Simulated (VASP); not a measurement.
Li2O: single point with PBEsol

The system is Li2O.

```
O Li
1.0
     0.00000    2.34226    2.34226
     2.34226    0.00000    2.34226
     2.34226    2.34226    0.00000
O Li
1 2
Direct
  0.00000 0.00000 0.00000
  0.25000 0.25000 0.25000
  0.75000 0.75000 0.75000
```

- Program: VASP 6.6.1
- Task: single point
- Functional: PBEsol
- Potentials or basis: VASP PAW PBE potentials, release 64 (O, Li_sv)
- Cutoff: 750 eV
- k mesh: 10 × 10 × 10
- Occupations: fermi-dirac, width 0.05 eV
- Spin: no spin polarisation
- Dipole correction: no
- Further INCAR settings: ALGO = Normal; EDIFF = 1e-06; NBANDS = 13

The pressure is -4.9 GPa and the band gap on the k mesh is 4.75 eV (least direct gap 4.86 eV).

Levels at points of the mesh, in eV from the valence-band top:
```
           k point  band 4  band 5  band 6  band 7  band 8  band 9
(0.00, 0.00, 0.00)    0.00    0.00    0.00    4.86   11.58   11.58
(0.50, 0.00, 0.00)   -2.71   -0.43   -0.43    8.82    9.32   11.70
(0.50, 0.50, 0.00)   -1.58   -1.33   -1.33    4.75   13.03   13.03
```

Wall time 24 s on 1 thread of Intel(R) Xeon(R) Platinum 8488C (Sapphire Rapids), on a shared host, peak memory 0.17 GiB.

Caveat: the cell stands under tension; the PAW data sets were made with another functional, which shifts forces and pressure a little. A k mesh can miss the band edges.
